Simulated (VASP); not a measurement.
A run of VASP 6.6.1:

The input INCAR:

```
ALGO = Normal
EDIFF = 1E-6
ENCUT = 500
GGA = PS
GGA_COMPAT = F
ISIF = 2
ISMEAR = 0
LASPH = T
LCHARG = F
LREAL = F
LWAVE = F
NBANDS = 15
NELM = 120
PREC = Accurate
SIGMA = 0.05
```

File KPOINTS:

```
k-points
0
Gamma
  6 6 6
```

Contents of POSCAR:

```
CsCl
1.0
    0.0000000000      3.5100000000      3.5100000000
    3.5100000000      0.0000000000      3.5100000000
    3.5100000000      3.5100000000      0.0000000000
Cs Cl
1 1
Direct
    0.0000000000      0.0000000000      0.0000000000
    0.5000000000      0.5000000000      0.5000000000
```

Potentials or basis: VASP PAW PBE potentials, release 64 (Cs_sv, Cl).

Command:

```sh
$ cat potpaw_PBE.64/Cs_sv/POTCAR potpaw_PBE.64/Cl/POTCAR > POTCAR
$ mpirun -np 1 vasp_std > vasp.out
```

Hardware: 1 thread of Intel(R) Xeon(R) Platinum 8375C CPU @ 2.90GHz (Ice Lake) (shared host).

How long does it take, and how much memory?

Run time: 19 s on 1 thread of Intel(R) Xeon(R) Platinum 8375C CPU @ 2.90GHz (Ice Lake) (shared host), peak memory 0.2 GiB. Counts: scf iterations 13, k points 16.
